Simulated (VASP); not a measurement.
**CsI: single point with PBEsol**

Crystal: CsI.

```xyz
2
Lattice="0.0000 3.3364 3.3364 3.3364 0.0000 3.3364 3.3364 3.3364 0.0000" Properties=species:S:1:pos:R:3 pbc="T T T"
Cs    0.0000    0.0000    0.0000
I     3.3364    3.3364    3.3364
```

```
Program                : VASP 6.6.1
Task                   : single point
Functional             : PBEsol
Potentials or basis    : VASP PAW PBE potentials, release 64 (Cs_sv, I)
Cutoff                 : 500 eV
k mesh                 : 6 × 6 × 6
Occupations            : gaussian, width 0.02 eV
Spin                   : no spin polarisation
Dipole correction      : no
Further INCAR settings : ALGO = Normal; EDIFF = 1e-06; NBANDS = 15
```

```
Pressure               : 12.1 GPa
Band gap on the k mesh : 3.08 eV, direct
```

Levels at points of the mesh, in eV from the valence-band top:
```
           k point  band 4  band 5  band 6  band 7  band 8  band 9  band 10  band 11  band 12  band 13
(0.00, 0.00, 0.00)   -6.47   -6.47   -0.13   -0.13   -0.13    4.78     4.93     4.93     4.93     5.92
(0.50, 0.00, 0.00)   -6.44   -6.00   -1.95   -1.24   -1.24    6.24     6.97     7.90     7.90     8.84
(0.50, 0.50, 0.00)   -6.85   -6.85   -0.01   -0.01    0.00    3.08     7.21     7.27     8.81     9.36
```

Wall time 11 s on 1 thread of Intel(R) Xeon(R) 6975P-C (Granite Rapids) (shared host), peak memory 0.2 GiB.

Caveat: the PAW data sets were made with another functional, which shifts forces and pressure a little; spin-orbit coupling is left out, which moves the levels of the heavy elements. A hybrid or GW would open this gap; PBEsol tends to underestimate it.
